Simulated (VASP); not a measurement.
# HfH3F (I4mm) in VASP: relaxation of cell and atoms with PBE

Aim: the relaxation of cell and atoms of HfH3F with PBE.

Everything below comes from runs of VASP 6.6.1. Logs are shortened: lines on timing, memory, paths and dates and some standing lists are left out, and cuts for length are marked.

### 1 The cell of the first run

It takes space group I4mm (No. 107, tetragonal). Conventional cell: a = 3.850 Å, b = 3.850 Å, c = 7.200 Å, α = 90.00°, β = 90.00°, γ = 90.00°. Hf (site symmetry 4mm) has 5 H at 1.87 to 1.93 Å and 1 F at 1.94 Å within 2.5 Å. Within 2.8 Å of H (site symmetry 4mm) lie 1 Hf at 1.87 Å and 8 H at 2.59 to 2.69 Å and 4 F at 2.73 Å. H (site symmetry 2mm) has 2 Hf at 1.93 Å and 4 F at 2.54 to 2.74 Å and 8 H at 2.59 to 2.72 Å within 2.8 Å. Within 2.6 Å of F (site symmetry 4mm) lie 1 Hf at 1.94 Å and 4 H at 2.54 Å.

### 2 Relaxation of cell and atoms, PBE

INCAR

```
  ALGO = Normal
  EDIFF = 1E-7
  EDIFFG = -0.08
  ENCUT = 600
  GGA = PE
  GGA_COMPAT = F
  IBRION = 2
  ISIF = 3
  ISMEAR = 0
  LASPH = T
  LCHARG = F
  LREAL = F
  LWAVE = F
  NELM = 120
  NELMIN = 4
  NSW = 36
  PREC = Accurate
  SIGMA = 0.15
```

KPOINTS

```
k-points
0
Gamma
  4 4 4
```

POSCAR

```
HfH3F
1.0
   -1.9250000000      1.9250000000      3.6000000000
    1.9250000000     -1.9250000000      3.6000000000
    1.9250000000      1.9250000000     -3.6000000000
Hf H F
1 3 1
Direct
    0.0000000000      0.0000000000      0.0000000000
    0.7400000000      0.7400000000      0.0000000000
    0.5000000000      0.0000000000      0.5000000000
    0.0000000000      0.5000000000      0.5000000000
    0.2700000000      0.2700000000      0.0000000000
```

Potentials or basis: VASP PAW PBE potentials, release 64 (Hf_pv, H, F).

On the command line:

```
> cat potpaw_PBE.64/Hf_pv/POTCAR potpaw_PBE.64/H/POTCAR potpaw_PBE.64/F/POTCAR > POTCAR
> mpirun -np 1 vasp_std > vasp.out
```

OUTCAR:

```text
EDIFF = 1E-7
   EDIFFG = -0.08
   ENCUT = 600
   GGA = PE
   IBRION = 2
   ISIF = 3
   ISMEAR = 0
   LASPH = T
   LREAL = F
   NELM = 120
   NELMIN = 4
   NSW = 36
   PREC = Accurate

 ion  position               nearest neighbor table
   1  0.000  0.000  0.000-   2 1.87   3 1.93   4 1.93   4 1.93   3 1.93   5 1.94
   2  0.740  0.740  0.000-   1 1.87
   3  0.500  0.000  0.500-   1 1.93   1 1.93
   4  0.000  0.500  0.500-   1 1.93   1 1.93
   5  0.270  0.270  0.000-   1 1.94

  LATTYP: Found a body centered tetragonal cell.
 ALAT       =     3.8500000000
 C/A-ratio  =     1.8701298701

  Lattice vectors:

 A1 = (  -1.9250000000,   1.9250000000,   3.6000000000)
 A2 = (   1.9250000000,  -1.9250000000,   3.6000000000)
 A3 = (   1.9250000000,   1.9250000000,  -3.6000000000)

Analysis of symmetry for initial positions (statically):
=====================================================================
 Subroutine PRICEL returns:
 Original cell was already a primitive cell.

 Routine SETGRP: Setting up the symmetry group for a
 body centered tetragonal supercell.

 Subroutine GETGRP returns: Found  8 space group operations
 (whereof  8 operations were pure point group operations)
 out of a pool of 16 trial point group operations.

The static configuration has the point symmetry C_4v.

Analysis of symmetry for dynamics (positions and initial velocities):
=====================================================================
 Subroutine PRICEL returns:
 Original cell was already a primitive cell.

 Routine SETGRP: Setting up the symmetry group for a
 body centered tetragonal supercell.

 Subroutine GETGRP returns: Found  8 space group operations
 (whereof  8 operations were pure point group operations)
 out of a pool of 16 trial point group operations.

The dynamic configuration has the point symmetry C_4v.

 Subroutine INISYM returns: Found  8 space group operations
 (whereof  8 operations are pure point group operations),
 and found     1 'primitive' translations

----------------------------------------------------------------------------------------

                                     Primitive cell

  volume of cell :      53.3610

  direct lattice vectors                    reciprocal lattice vectors
    -1.925000000  1.925000000  3.600000000     0.000000000  0.259740260  0.138888889
     1.925000000 -1.925000000  3.600000000     0.259740260  0.000000000  0.138888889
     1.925000000  1.925000000 -3.600000000     0.259740260  0.259740260  0.000000000

  length of vectors
     4.513452116  4.513452116  4.513452116     0.294542231  0.294542231  0.367328198

  position of ions in fractional coordinates (direct lattice)
     0.000000000  0.000000000  0.000000000
     0.740000000  0.740000000  0.000000000
     0.500000000  0.000000000  0.500000000
     0.000000000  0.500000000  0.500000000
     0.270000000  0.270000000  0.000000000

  ion indices of the primitive-cell ions
   primitive index   ion index
                 1           1
                 2           2
                 3           3
                 4           4
                 5           5

----------------------------------------------------------------------------------------

 KPOINTS: k-points

Automatic generation of k-mesh.
 Grid dimensions read from file:
 generate k-points for:    4    4    4

 Generating k-lattice:

  Cartesian coordinates                     Fractional coordinates (reciprocal lattice)
     0.000000000  0.064935065  0.034722222     0.250000000 -0.000000000  0.000000000
     0.064935065  0.000000000  0.034722222    -0.000000000  0.250000000  0.000000000
     0.064935065  0.064935065  0.000000000     0.000000000  0.000000000  0.250000000

  Length of vectors
     0.073635558  0.073635558  0.091832050

  Shift w.r.t. Gamma in fractional coordinates (k-lattice)
     0.000000000  0.000000000  0.000000000

 Subroutine IBZKPT returns following result:
 ===========================================

 Found     13 irreducible k-points:

 Following reciprocal coordinates:
            Coordinates               Weight
  0.000000  0.000000  0.000000      1.000000
  0.250000  0.000000 -0.000000      8.000000
  0.500000  0.000000 -0.000000      4.000000
  0.250000  0.250000 -0.000000      8.000000
  0.500000  0.250000 -0.000000     16.000000
 -0.250000  0.250000  0.000000      4.000000
  0.500000  0.500000 -0.000000      2.000000
  0.250000  0.250000  0.250000      2.000000
 -0.250000  0.250000  0.250000      4.000000
  0.500000  0.500000  0.250000      4.000000
 -0.250000  0.500000  0.250000      8.000000
 -0.250000 -0.250000  0.250000      2.000000
  0.500000  0.500000  0.500000      1.000000
   k-points           NKPTS =     13   k-points in BZ     NKDIM =     13   number of bands    NBANDS=     14
   number of dos      NEDOS =    301   number of ions     NIONS =      5
   total plane-waves  NPLWV =  46656
   dimension x,y,z NGX =    36 NGY =   36 NGZ =   36
   dimension x,y,z NGXF=    72 NGYF=   72 NGZF=   72
   ions per type =               1   3   1
   NGX,Y,Z   is equivalent  to a cutoff of  13.26, 13.26, 13.26 a.u.
   NGXF,Y,Z  is equivalent  to a cutoff of  26.52, 26.52, 26.52 a.u.
 SYSTEM =  unknown system
   PREC   = accura    normal or accurate (medium, high low for compatibility)
   ISTART =      0    job   : 0-new  1-cont  2-samecut
   ICHARG =      2    charge: 1-file 2-atom 10-const
   ISPIN  =      1    spin polarized calculation?
   LNONCOLLINEAR =      F non collinear calculations
   LSORBIT =      F    spin-orbit coupling
   LASPH  =      T    aspherical Exc in radial PAW
   ENCUT  =  600.0 eV  44.10 Ry    6.64 a.u.   9.01  9.01  9.01*2*pi/ulx,y,z
   NELM   =    120;   NELMIN=  4; NELMDL= -5     # of ELM steps
   EDIFF  = 0.1E-06   stopping-criterion for ELM
   LREAL  =      F    real-space projection
   EDIFFG = -.8E-01   stopping-criterion for IOM
   NSW    =     36    number of steps for IOM
   IBRION =      2    ionic relax: 0-MD 1-quasi-New 2-CG
   NFREE  =      1    steps in history (QN), initial steepest desc. (CG)
   ISIF   =      3    stress and relaxation
   ISYM   =      2    0-nonsym 1-usesym 2-fastsym
   POTIM  = 0.5000    time-step for ionic-motion
   TEBEG  =    0.0;   TEEND  =   0.0 temperature during run
   PSTRESS=    0.0 pullay stress
   NELECT =      20.0000    total number of electrons
   NUPDOWN=      -1.0000    fix difference up-down
   EMIN   =  10.00;   EMAX   =-10.00  energy-range for DOS
   EFERMI =   0.00;   METHOD = LEGACY
   ISMEAR =     0;   SIGMA  =   0.15  broadening in eV -4-tet -1-fermi 0-gaus
   EFERMI_NEDOS =   21; number of points for ismear=-14 and -15
   IALGO  =     38    algorithm
   IMIX   =      4    mixing-type and parameters
     AMIX     =   0.40;   BMIX     =  1.00
     AMIX_MAG =   1.60;   BMIX_MAG =  1.00
  volume/ion in A,a.u.               =      10.67        72.02
  Fermi-wavevector in a.u.,A,eV,Ry     =   1.180348  2.230535 18.955937  1.393222
  Thomas-Fermi vector in A             =   2.316642
   LORBIT       =      0    0 simple, 1 ext, 2 COOP (PROOUT), +10 PAW based schemes
   GGA     = PE    functional components
   LHFCALC =     F    Hartree Fock is set to
   AEXX    =    0.0000 exact exchange contribution
   IVDW    =     0    specifies the selected vdW correction
   LEPSILON=     F    determine dielectric tensor
   LRPA    =     F    only Hartree local field effects (RPA)
 conjugate gradient relaxation of ions
 non-spin polarized calculation
 Gauss-broadening in eV      SIGMA  =   0.15
  energy-cutoff  :      600.00
  volume of cell :       53.36
 maximum number of plane-waves:      1792
   NGX = 17   NGY = 17   NGZ = 17

--------------------------------------- Ionic step        1  -------------------------------------------

 number of electron      19.9999996 magnetization

 Free energy of the ion-electron system (eV)
  ---------------------------------------------------
  ext. energy  EPLUGINS =         0.00000000
  ---------------------------------------------------
  free energy    TOTEN  =       -25.12434778 eV

  energy without entropy =      -25.12434778  energy(sigma->0) =      -25.12434778

------------------------ aborting loop because EDIFF is reached ----------------------------------------

  FORCE on cell =-STRESS in cart. coord.  units (eV):
  Direction    XX          YY          ZZ          XY          YZ          ZX
  --------------------------------------------------------------------------------------
  -------------------------------------------------------------------------------------
  Total        1.0218592      1.0218592      2.0856004      0.0000000      0.0000000     -0.0000000
  in kB       30.6815786     30.6815786     62.6206719      0.0000000      0.0000000     -0.0000000
  external PRESSURE =      41.3279430 kB  Pullay stress =       0.0000000 kB
[... 98 lines left out ...]
  FREE ENERGIE OF THE ION-ELECTRON SYSTEM (eV)
  ---------------------------------------------------
  free  energy   TOTEN  =       -25.1736000498 eV

  energy  without entropy=      -25.1736000498  energy(sigma->0) =      -25.17360005

[... ionic steps 4 to 14 ...]

--------------------------------------- Ionic step       15  -------------------------------------------

 number of electron      19.9999999 magnetization

------------------------ aborting loop because EDIFF is reached ----------------------------------------

  FORCE on cell =-STRESS in cart. coord.  units (eV):
  Direction    XX          YY          ZZ          XY          YZ          ZX
  --------------------------------------------------------------------------------------
  -------------------------------------------------------------------------------------
  Total       -0.2823906     -0.2823906      0.1951234      0.0000000     -0.0000000      0.0000000
  in kB       -8.2443965     -8.2443965      5.6966291      0.0000000     -0.0000000      0.0000000
  external PRESSURE =      -3.5973880 kB  Pullay stress =       0.0000000 kB
[... 63 lines left out ...]
  energy  without entropy=      -25.2094462889  energy(sigma->0) =      -25.20944629

--------------------------------------- Ionic step       17  -------------------------------------------

 number of electron      19.9999998 magnetization

 Free energy of the ion-electron system (eV)
  ---------------------------------------------------
  ext. energy  EPLUGINS =         0.00000000
  ---------------------------------------------------
  free energy    TOTEN  =       -25.21019849 eV

  energy without entropy =      -25.21019849  energy(sigma->0) =      -25.21019849

 E-fermi :   1.0839     XC(G=0):  -9.2375

 val. band max:        0.3604926457   @ k =   0.0000   0.0000   0.0000
 cond. band min:       1.9345369526   @ k =   0.2500   0.2500   0.2500
 fundamental gap:      1.5740443069
 Fermi energy:         1.0839012088

 k-point     1 :       0.0000    0.0000    0.0000
  band No.  band energies     occupation
      1     -30.9962      2.00000
      2     -30.8077      2.00000
      3     -30.8077      2.00000
      4     -22.6295      2.00000
      5      -5.7974      2.00000
      6      -4.6479      2.00000
      7      -4.3345      2.00000
      8      -4.3345      2.00000
      9      -3.3057      2.00000
     10       0.3605      2.00000
     11       3.5861      0.00000
     12       4.0690      0.00000
     13       4.0690      0.00000
     14       7.4478      0.00000
[... 234 lines left out ...]
  FREE ENERGIE OF THE ION-ELECTRON SYSTEM (eV)
  ---------------------------------------------------
  free  energy   TOTEN  =       -25.2101984897 eV

  energy  without entropy=      -25.2101984897  energy(sigma->0) =      -25.21019849

 reached required accuracy - stopping structural energy minimisation
```

Run time: 2.9 min. Hardware: 1 thread of Intel Xeon 8481C, shared host; peak memory 0.21 GiB.

Results:

```yaml
Free_energy: -25.2102 eV
Relaxed_volume: 11.03 Å³/atom
Relaxed_cell: a = 4.568 Å, b = 4.568 Å, c = 4.568 Å, α = 129.63°, β = 129.63°, γ = 73.99°
Space_group_after_relaxing_to_0.1_Å: I4mm (No. 107)
Energy_gained_by_relaxing: 17.2 meV/atom
Ionic_steps: 17
Pressure_after_relaxing: -0.3 GPa
Largest_force_after_relaxing: 0.047 eV/Å
Band_gap_on_the_k_mesh: 1.57 eV (least direct gap 2.50 eV)
```

Forces in eV/Å, atoms in the order of the input:
```
Hf   0.000  0.000 -0.047
H    0.000  0.000 -0.040
H    0.000  0.000  0.035
H    0.000  0.000  0.035
F    0.000  0.000  0.018
```

Stress tensor (GPa, compression positive):
```
-0.92  0.00  0.00
 0.00 -0.92  0.00
 0.00  0.00  0.82
```

The path:
| step | energy change (eV) | largest force (eV/Å) | pressure (GPa) | volume (Å³) |
| --- | --- | --- | --- | --- |
| 1 | 0.0000 | 0.7599 | 4.13 | 53.36 |
| 2 | -0.0486 | 0.5585 | -0.85 | 55.51 |
| 3 | -0.0493 | 0.5576 | -0.37 | 55.28 |
| 4 | -0.0583 | 0.4526 | 0.53 | 55.70 |
| 5 | -0.0609 | 0.1609 | 0.20 | 55.57 |
| 6 | -0.0639 | 0.1287 | -0.09 | 55.73 |
| 7 | -0.0696 | 0.1506 | -0.98 | 56.21 |
| 8 | -0.0641 | 0.2444 | -2.69 | 57.17 |
| 9 | -0.0705 | 0.1758 | -1.40 | 56.45 |
| 10 | -0.0723 | 0.1593 | -1.27 | 56.37 |
| 11 | -0.0767 | 0.1144 | -0.89 | 56.15 |
| 12 | -0.0792 | 0.3708 | -0.10 | 55.70 |
| 13 | -0.0808 | 0.3239 | -0.13 | 55.62 |
| 14 | -0.0840 | 0.1891 | -0.21 | 55.37 |
| 15 | -0.0839 | 0.0826 | -0.36 | 54.88 |
| 16 | -0.0851 | 0.0841 | -0.28 | 55.13 |
| 17 | -0.0859 | 0.0468 | -0.34 | 55.14 |

Final structure:
```yaml
crystal:
  lattice:
    - [-1.94377, 1.94377, 3.64834]
    - [1.94377, -1.94377, 3.64834]
    - [1.94377, 1.94377, -3.64834]
  atoms:
    - { symbol: Hf, position: [0.01956, 0.01956, 0.00000] }
    - { symbol: H, position: [0.74292, 0.74292, 0.00000] }
    - { symbol: H, position: [0.48305, 0.98305, 0.50000] }
    - { symbol: H, position: [0.98305, 0.48305, 0.50000] }
    - { symbol: F, position: [0.28141, 0.28141, 0.00000] }
```

Levels at points of the mesh, in eV from the valence-band top:
```csv
k point,band 7,band 8,band 9,band 10,band 11,band 12,band 13,band 14
"(0.00, 0.00, 0.00)",-4.70,-4.70,-3.67,0.00,3.23,3.71,3.71,7.09
"(0.50, 0.00, 0.00)",-4.57,-3.77,-1.88,-0.38,2.41,2.93,3.32,3.59
"(0.50, 0.50, 0.00)",-5.00,-1.44,-1.43,-1.29,2.03,2.86,3.11,3.20
"(0.50, 0.50, 0.50)",-4.50,-4.29,-3.90,-1.40,3.38,3.44,3.44,7.28
```

Caveat: the k points lie up to 0.46 Å⁻¹ apart in the final cell; spin-orbit coupling is left out, which moves the levels of the heavy elements; the relaxation stopped at a loose force limit of 0.08 eV/Å, so its end isn't a converged minimum. A k mesh can miss the band edges.
